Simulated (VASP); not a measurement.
Wanted: the native input for a VASP 6.6.1 run.

- Task: single point
- Functional: LDA
- Potentials or basis: VASP PAW LDA potentials, release 64 (Te)
- Cutoff: 520 eV
- k mesh: 8 × 8 × 11
- Occupations: fermi-dirac, width 0.1 eV
- Spin: no spin polarisation
- Dipole correction: no
- Further INCAR settings: ALGO = Normal; EDIFF = 1e-06; NBANDS = 16

The structure of Te lies in POSCAR:

```
Te
1.0
    5.1674699634      0.0000000000      0.0000000000
   -2.5837349817      4.4751602616      0.0000000000
    0.0000000000      0.0000000000      3.0894210967
Te
3
Direct
    1.0000000000      0.0000000000      0.0000000000
    0.3333333333      0.6666666667      0.5000000000
    0.6666666667      0.3333333333      0.5000000000
```

This isn't the form of Te at room conditions, which is trigonal, of chains.

One way to write it, as run:

INCAR

```
PREC = Accurate
ENCUT = 520
EDIFF = 1E-6
ISMEAR = -1
SIGMA = 0.1
LREAL = F
LASPH = T
NELM = 100
ALGO = Normal
ISIF = 2
LWAVE = F
LCHARG = F
NBANDS = 16
```

KPOINTS

```
Automatic mesh
0
Gamma
  8 8 11
```

Potentials or basis: VASP PAW LDA potentials, release 64 (Te).

The run is started by

```sh
$ cat potpaw_LDA.64/Te/POTCAR > POTCAR
$ mpirun -np 1 vasp_std > vasp.out
```

It gave:

- Pressure: 11.4 GPa
- Band gap on the k mesh: zero (bands 9 and 10 overlap by 6.43 eV)

Caveat: the cell stands under pressure; spin-orbit coupling is left out, which moves the levels of the heavy elements.

Wall time 18 s on 1 thread of Intel(R) Xeon(R) 6975P-C (Granite Rapids) (shared host), peak memory 0.18 GiB.
